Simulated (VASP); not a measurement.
# KTaO3 (Pm-3m) in VASP: single point with r2SCAN

Aim: the single point of KTaO3 with r2SCAN.

All numbers are computed with VASP 6.6.1; they aren't measurements. Logs are shortened: lines on timing, memory, paths and dates and some standing lists are left out, and cuts for length are marked.

### Step 1. The cell of the first run

The structure is cubic, space group Pm-3m (No. 221). The conventional cell has a = 3.988 Å, b = 3.988 Å, c = 3.988 Å, α = 90.00°, β = 90.00°, γ = 90.00°. K (site symmetry m-3m) has 12 O at 2.82 Å and 8 Ta at 3.45 Å within 3.7 Å. Within 2.6 Å of Ta (site symmetry m-3m) lie 6 O at 1.99 Å. O (site symmetry 4/mmm) has 2 Ta at 1.99 Å within 2.6 Å.

### Step 2. Single point, r2SCAN

File POSCAR:

```
KTaO3
1.0
    3.9883000000      0.0000000000      0.0000000000
    0.0000000000      3.9883000000      0.0000000000
    0.0000000000      0.0000000000      3.9883000000
K Ta O
1 1 3
Direct
    0.5000000000      0.5000000000      0.5000000000
    0.0000000000      0.0000000000      0.0000000000
    0.5000000000      0.0000000000      0.0000000000
    0.0000000000      0.5000000000      0.0000000000
    0.0000000000      0.0000000000      0.5000000000
```

File INCAR.step1:

```
SYSTEM = KTaO3
ALGO = Normal ; EDIFF = 1E-5
ENCUT = 660 ; GGA = PE
GGA_COMPAT = .False. ; ISMEAR = 0
LASPH = .True. ; LCHARG = .False.
LREAL = .False. ; LWAVE = .True.
NBANDS = 27 ; NELM = 120
PREC = Accurate ; SIGMA = 0.01
```

File INCAR.step2:

```
SYSTEM = KTaO3
ALGO = Normal ; EDIFF = 1E-6
ENCUT = 660 ; GGA_COMPAT = .False.
ISIF = 2 ; ISMEAR = 0
ISTART = 1 ; LASPH = .True.
LCHARG = .False. ; LMIXTAU = .True.
LREAL = .False. ; LWAVE = .False.
METAGGA = R2SCAN ; NBANDS = 27
NELM = 120 ; PREC = Accurate
SIGMA = 0.01
```

File KPOINTS:

```
k-points
0
Gamma
  4 4 4
  0 0 0
```

Potentials or basis: VASP PAW PBE potentials, release 64 (K_sv, Ta_pv, O).

On the command line:

```bash
$ cat potpaw_PBE.64/K_sv/POTCAR potpaw_PBE.64/Ta_pv/POTCAR potpaw_PBE.64/O/POTCAR > POTCAR
$ cp INCAR.step1 INCAR
$ mpirun -np 1 vasp_std > vasp.out
$ cp INCAR.step2 INCAR
$ mpirun -np 1 vasp_std > vasp.out
```

OUTCAR:

```text
SYSTEM = KTaO3
   EDIFF = 1E-6
   ENCUT = 660
   ISIF = 2
   ISMEAR = 0
   ISTART = 1
   LASPH = .True.
   LREAL = .False.
   METAGGA = R2SCAN
   NELM = 120
   PREC = Accurate

 ion  position               nearest neighbor table
   1  0.500  0.500  0.500-   3 2.82   4 2.82   5 2.82   3 2.82   4 2.82   3 2.82   5 2.82   3 2.82
                             4 2.82   5 2.82   4 2.82   5 2.82   2 3.45   2 3.45   2 3.45   2 3.45
   2  0.000  0.000  0.000-   3 1.99   4 1.99   5 1.99   5 1.99   4 1.99   3 1.99   1 3.45   1 3.45
                             1 3.45   1 3.45   1 3.45   1 3.45   1 3.45   1 3.45
   3  0.500  0.000  0.000-   2 1.99   2 1.99   1 2.82   1 2.82   1 2.82   1 2.82
   4  0.000  0.500  0.000-   2 1.99   2 1.99   1 2.82   1 2.82   1 2.82   1 2.82
   5  0.000  0.000  0.500-   2 1.99   2 1.99   1 2.82   1 2.82   1 2.82   1 2.82

  LATTYP: Found a simple cubic cell.
 ALAT       =     3.9883000000

  Lattice vectors:

 A1 = (   3.9883000000,   0.0000000000,   0.0000000000)
 A2 = (   0.0000000000,   3.9883000000,   0.0000000000)
 A3 = (   0.0000000000,   0.0000000000,   3.9883000000)

Analysis of symmetry for initial positions (statically):
=====================================================================
 Subroutine PRICEL returns:
 Original cell was already a primitive cell.

 Routine SETGRP: Setting up the symmetry group for a
 simple cubic supercell.

 Subroutine GETGRP returns: Found 48 space group operations
 (whereof 48 operations were pure point group operations)
 out of a pool of 48 trial point group operations.

The static configuration has the point symmetry O_h .

Analysis of symmetry for dynamics (positions and initial velocities):
=====================================================================
 Subroutine PRICEL returns:
 Original cell was already a primitive cell.

 Routine SETGRP: Setting up the symmetry group for a
 simple cubic supercell.

 Subroutine GETGRP returns: Found 48 space group operations
 (whereof 48 operations were pure point group operations)
 out of a pool of 48 trial point group operations.

The dynamic configuration has the point symmetry O_h .

 Subroutine INISYM returns: Found 48 space group operations
 (whereof 48 operations are pure point group operations),
 and found     1 'primitive' translations

----------------------------------------------------------------------------------------

                                     Primitive cell

  volume of cell :      63.4400

  direct lattice vectors                    reciprocal lattice vectors
     3.988300000  0.000000000  0.000000000     0.250733395  0.000000000  0.000000000
     0.000000000  3.988300000  0.000000000     0.000000000  0.250733395  0.000000000
     0.000000000  0.000000000  3.988300000     0.000000000  0.000000000  0.250733395

  length of vectors
     3.988300000  3.988300000  3.988300000     0.250733395  0.250733395  0.250733395

  position of ions in fractional coordinates (direct lattice)
     0.500000000  0.500000000  0.500000000
     0.000000000  0.000000000  0.000000000
     0.500000000  0.000000000  0.000000000
     0.000000000  0.500000000  0.000000000
     0.000000000  0.000000000  0.500000000

  ion indices of the primitive-cell ions
   primitive index   ion index
                 1           1
                 2           2
                 3           3
                 4           4
                 5           5

----------------------------------------------------------------------------------------

 KPOINTS: k-points

Automatic generation of k-mesh.
 Grid dimensions read from file:
 generate k-points for:    4    4    4

 Generating k-lattice:

  Cartesian coordinates                     Fractional coordinates (reciprocal lattice)
     0.062683349  0.000000000  0.000000000     0.250000000  0.000000000  0.000000000
     0.000000000  0.062683349  0.000000000     0.000000000  0.250000000  0.000000000
     0.000000000  0.000000000  0.062683349     0.000000000  0.000000000  0.250000000

  Length of vectors
     0.062683349  0.062683349  0.062683349

  Shift w.r.t. Gamma in fractional coordinates (k-lattice)
     0.000000000  0.000000000  0.000000000

 Subroutine IBZKPT returns following result:
 ===========================================

 Found     10 irreducible k-points:

 Following reciprocal coordinates:
            Coordinates               Weight
  0.000000  0.000000  0.000000      1.000000
  0.250000  0.000000  0.000000      6.000000
  0.500000  0.000000  0.000000      3.000000
  0.250000  0.250000  0.000000     12.000000
  0.500000  0.250000  0.000000     12.000000
  0.500000  0.500000  0.000000      3.000000
  0.250000  0.250000  0.250000      8.000000
  0.500000  0.250000  0.250000     12.000000
  0.500000  0.500000  0.250000      6.000000
  0.500000  0.500000  0.500000      1.000000
   k-points           NKPTS =     10   k-points in BZ     NKDIM =     10   number of bands    NBANDS=     27
   number of dos      NEDOS =    301   number of ions     NIONS =      5
   total plane-waves  NPLWV =  46656
   dimension x,y,z NGX =    36 NGY =   36 NGZ =   36
   dimension x,y,z NGXF=    72 NGYF=   72 NGZF=   72
   ions per type =               1   1   3
   NGX,Y,Z   is equivalent  to a cutoff of  15.01, 15.01, 15.01 a.u.
   NGXF,Y,Z  is equivalent  to a cutoff of  30.01, 30.01, 30.01 a.u.
 SYSTEM =  KTaO3
   PREC   = accura    normal or accurate (medium, high low for compatibility)
   ISTART =      1    job   : 0-new  1-cont  2-samecut
   ICHARG =      0    charge: 1-file 2-atom 10-const
   ISPIN  =      1    spin polarized calculation?
   LNONCOLLINEAR =      F non collinear calculations
   LSORBIT =      F    spin-orbit coupling
   LASPH  =      T    aspherical Exc in radial PAW
   ENCUT  =  660.0 eV  48.51 Ry    6.96 a.u.   8.35  8.35  8.35*2*pi/ulx,y,z
   NELM   =    120;   NELMIN=  2; NELMDL=  0     # of ELM steps
   EDIFF  = 0.1E-05   stopping-criterion for ELM
   LREAL  =      F    real-space projection
   EDIFFG = 0.1E-04   stopping-criterion for IOM
   NSW    =      0    number of steps for IOM
   IBRION =     -1    ionic relax: 0-MD 1-quasi-New 2-CG
   NFREE  =      0    steps in history (QN), initial steepest desc. (CG)
   ISIF   =      2    stress and relaxation
   ISYM   =      2    0-nonsym 1-usesym 2-fastsym
   POTIM  = 0.5000    time-step for ionic-motion
   TEBEG  =    0.0;   TEEND  =   0.0 temperature during run
   PSTRESS=    0.0 pullay stress
   NELECT =      38.0000    total number of electrons
   NUPDOWN=      -1.0000    fix difference up-down
   EMIN   =  10.00;   EMAX   =-10.00  energy-range for DOS
   EFERMI =   0.00;   METHOD = LEGACY
   ISMEAR =     0;   SIGMA  =   0.01  broadening in eV -4-tet -1-fermi 0-gaus
   EFERMI_NEDOS =   21; number of points for ismear=-14 and -15
   IALGO  =     38    algorithm
   IMIX   =      4    mixing-type and parameters
     AMIX     =   0.40;   BMIX     =  1.00
     AMIX_MAG =   1.60;   BMIX_MAG =  1.00
  volume/ion in A,a.u.               =      12.69        85.62
  Fermi-wavevector in a.u.,A,eV,Ry     =   1.380008  2.607837 25.911228  1.904422
  Thomas-Fermi vector in A             =   2.504925
   LORBIT       =      0    0 simple, 1 ext, 2 COOP (PROOUT), +10 PAW based schemes
   METAGGA = R2SCAN    functional components
   LHFCALC =     F    Hartree Fock is set to
   AEXX    =    0.0000 exact exchange contribution
   IVDW    =     0    specifies the selected vdW correction
   LEPSILON=     F    determine dielectric tensor
   LRPA    =     F    only Hartree local field effects (RPA)
 non-spin polarized calculation
 Gauss-broadening in eV      SIGMA  =   0.01
  energy-cutoff  :      660.00
  volume of cell :       63.44
 maximum number of plane-waves:      2469
 NGX is ok and might be reduce to    36

 number of electron      38.0000006 magnetization

 Free energy of the ion-electron system (eV)
  ---------------------------------------------------
  ext. energy  EPLUGINS =         0.00000000
  ---------------------------------------------------
  free energy    TOTEN  =       -87.15877342 eV

  energy without entropy =      -87.15877342  energy(sigma->0) =      -87.15877342

 E-fermi :   1.5348     XC(G=0): -11.5556

 val. band max:        1.4220971754   @ k =   0.5000   0.5000   0.5000
 cond. band min:       4.0073554025   @ k =   0.0000   0.0000   0.0000
 fundamental gap:      2.5852582271
 Fermi energy:         1.5348068300

 k-point     1 :       0.0000    0.0000    0.0000
  band No.  band energies     occupation
      1     -33.8792      2.00000
      2     -33.8792      2.00000
      3     -33.8792      2.00000
      4     -27.0284      2.00000
      5     -17.1298      2.00000
      6     -16.4611      2.00000
[... 19 lines left out ...]
     26      10.0548      0.00000
     27      10.0548      0.00000

 k-point     2 :       0.2500    0.0000    0.0000
  band No.  band energies     occupation
      1     -33.9298      2.00000
      2     -33.8774      2.00000
      3     -33.8774      2.00000
      4     -27.0147      2.00000
      5     -17.0293      2.00000
      6     -16.4504      2.00000
[... 19 lines left out ...]
     26      10.7774      0.00000
     27      11.1139      0.00000

 k-point     3 :       0.5000    0.0000    0.0000
  band No.  band energies     occupation
      1     -33.9795      2.00000
      2     -33.8756      2.00000
      3     -33.8756      2.00000
      4     -27.0011      2.00000
      5     -17.0265      2.00000
      6     -16.4397      2.00000
[... 174 lines left out ...]
      1     -33.9729      2.00000
      2     -33.9729      2.00000
      3     -33.9220      2.00000
      4     -26.9798      2.00000
      5     -16.1369      2.00000
      6     -15.5434      2.00000
[... 19 lines left out ...]
     26      12.6377      0.00000
     27      13.1802      0.00000

 k-point    10 :       0.5000    0.5000    0.5000
  band No.  band energies     occupation
      1     -33.9709      2.00000
      2     -33.9709      2.00000
      3     -33.9709      2.00000
      4     -26.9723      2.00000
      5     -15.5051      2.00000
      6     -15.5051      2.00000
[... 19 lines left out ...]
     26      13.2876      0.00000
     27      13.6608      0.00000

------------------------ aborting loop because EDIFF is reached ----------------------------------------

  FORCE on cell =-STRESS in cart. coord.  units (eV):
  Direction    XX          YY          ZZ          XY          YZ          ZX
  --------------------------------------------------------------------------------------
  -------------------------------------------------------------------------------------
  Total        0.4092419      0.4092419      0.4092419     -0.0000000     -0.0000000      0.0000000
  in kB       10.3353982     10.3353982     10.3353982     -0.0000000     -0.0000000      0.0000000
  external PRESSURE =      10.3353982 kB  Pullay stress =       0.0000000 kB

 VOLUME and BASIS-vectors are now :
 -----------------------------------------------------------------------------
  energy-cutoff  :      660.00
  volume of cell :       63.44
      direct lattice vectors                 reciprocal lattice vectors
     3.988300000  0.000000000  0.000000000     0.250733395  0.000000000  0.000000000
     0.000000000  3.988300000  0.000000000     0.000000000  0.250733395  0.000000000
     0.000000000  0.000000000  3.988300000     0.000000000  0.000000000  0.250733395

 POSITION                                       TOTAL-FORCE (eV/Angst)
 -----------------------------------------------------------------------------------
      1.99415      1.99415      1.99415         0.000000      0.000000      0.000000
      0.00000      0.00000      0.00000         0.000000      0.000000      0.000000
      1.99415      0.00000      0.00000         0.000000      0.000000      0.000000
      0.00000      1.99415      0.00000         0.000000      0.000000      0.000000
      0.00000      0.00000      1.99415         0.000000      0.000000      0.000000
 -----------------------------------------------------------------------------------
    total drift:                                0.000000      0.000000     -0.000000

  FREE ENERGIE OF THE ION-ELECTRON SYSTEM (eV)
  ---------------------------------------------------
  free  energy   TOTEN  =       -87.1587734245 eV

  energy  without entropy=      -87.1587734245  energy(sigma->0) =      -87.15877342
```

Wall time 1.7 min (1 thread of Intel Xeon 8481C, shared host); peak memory 0.23 GiB.

What came out:

* Free energy: -87.1588 eV
* Pressure: 1.0 GPa
* Band gap on the k mesh: 2.59 eV (least direct gap 3.24 eV)

Caveat: the PAW data sets were made with another functional, which shifts forces and pressure a little; spin-orbit coupling is left out, which moves the levels of the heavy elements. A k mesh can miss the band edges.
